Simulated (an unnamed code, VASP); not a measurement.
## SiO2 in VASP and in the unnamed code

```
CELL_PARAMETERS angstrom
4.98200 0.00000 0.00000
0.00000 4.98200 0.00000
0.00000 0.00000 6.96300
ATOMIC_POSITIONS crystal
Si 0.79897 0.20103 0.75000
Si 0.70103 0.70103 0.50000
Si 0.20103 0.79897 0.25000
Si 0.29897 0.29897 0.00000
O 0.10347 0.23989 0.82187
O 0.26011 0.60347 0.07187
O 0.89653 0.76011 0.32187
O 0.73989 0.39653 0.57187
O 0.60347 0.26011 0.92813
O 0.76011 0.89653 0.67813
O 0.39653 0.73989 0.42813
O 0.23989 0.10347 0.17813
```

Alike in both runs: task single point; functional PBE; k mesh 3 × 3 × 3; occupations fermi-dirac, width 0.05 eV; no spin polarisation.

|  | VASP | unnamed code |
| --- | --- | --- |
| version | VASP 6.6.1 | unnamed code |
| potentials or method | VASP PAW PBE potentials, release 64 (Si, O) | unnamed-code PAW |
| plane-wave cutoff (eV) | 600 | 420 |
| valence electrons in the cell | 64 | 64 |

```csv
,VASP,unnamed code,unnamed code less VASP
gap on the k mesh at the Fermi level (eV),5.76,5.76,-0.003
least direct gap on the mesh (eV),5.76,5.76,-0.003
pressure (GPa),6.2,6.3,+0.11
"traceless stress, the component that is largest in VASP (GPa)",0.41,0.43,+0.022
rms of the force components (eV/Å),0.198,0.199,+0.0007
```

Atom by atom the forces differ by 0.010 eV/Å (rms over components). With one functional, cell and mesh, what is left measures potentials, basis and numerics.

The k mesh is coarse, so the values compare programs but aren't converged. Noted on the unnamed code's run: odd divisions of the mesh miss points on the zone boundary, where band edges often lie, so the gap on the mesh can be too wide.

Run times:

- unnamed code: 2.1 s of wall time on 4 threads of an Intel Xeon Platinum 8259CL (Skylake/Cascade Lake), started by `dft run input.yaml --threads 4 --pin off --max-ram 11264MiB --backend cpu --events-out ev --progress --plain --runs-dir out`.

Each time is that of a single run on a shared host, so it is rough. A run may also have computed things that aren't shown. The unnamed code was a development build. These times show the scale of the cost.
